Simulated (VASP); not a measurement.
Here is a VASP 6.6.1 calculation.

Contents of POSCAR:

```
KPt
1.0
    2.8959934116      0.0000000000      0.0000000000
   -1.4479967058      2.5080038636      0.0000000000
    0.0000000000      0.0000000000      5.2259947424
Pt K
1 1
Direct
    0.6666666667      0.3333333333      0.0000000000
    0.0000000000      0.0000000000      0.5000000000
```

INCAR.step1

```
  PREC = Accurate
  ENCUT = 520
  ISMEAR = -1
  SIGMA = 0.05
  LREAL = False
  LASPH = True
  NELM = 60
  NBANDS = 16
  GGA = PE
  ALGO = Normal
  EDIFF = 1E-4
  LWAVE = True
  LCHARG = False
```

INCAR.step2

```
  PREC = Accurate
  ENCUT = 520
  EDIFF = 1E-6
  ISMEAR = -1
  SIGMA = 0.05
  LREAL = False
  LASPH = True
  NELM = 60
  ALGO = Normal
  ISIF = 2
  LWAVE = False
  LCHARG = False
  METAGGA = R2SCAN
  LMIXTAU = True
  NBANDS = 16
  ISTART = 1
```

The input KPOINTS:

```
Automatic mesh
0
Gamma
  10 10 5
```

Potentials or basis: VASP PAW PBE potentials, release 64 (Pt, K_sv).

Run with:

```sh
$ cat potpaw_PBE.64/Pt/POTCAR potpaw_PBE.64/K_sv/POTCAR > POTCAR
$ cp INCAR.step1 INCAR
$ mpirun -np 1 vasp_std > vasp.out
$ cp INCAR.step2 INCAR
$ mpirun -np 1 vasp_std > vasp.out
```

(1) Predict the pressure.

(2) Predict the band gap on the k mesh.

Answers

(1) 5.4 GPa.

(2) zero (an odd number of electrons rules out a gap without spin polarisation).

Caveat: the cell stands under pressure; the PAW data sets were made with another functional, which shifts forces and pressure a little; spin-orbit coupling is left out, which moves the levels of the heavy elements.

The r2SCAN single point behind this (2 atoms in its input) took 60 s (wall time) on one MPI rank of Intel Xeon 6975P-C. The host was shared, so the time is rough.
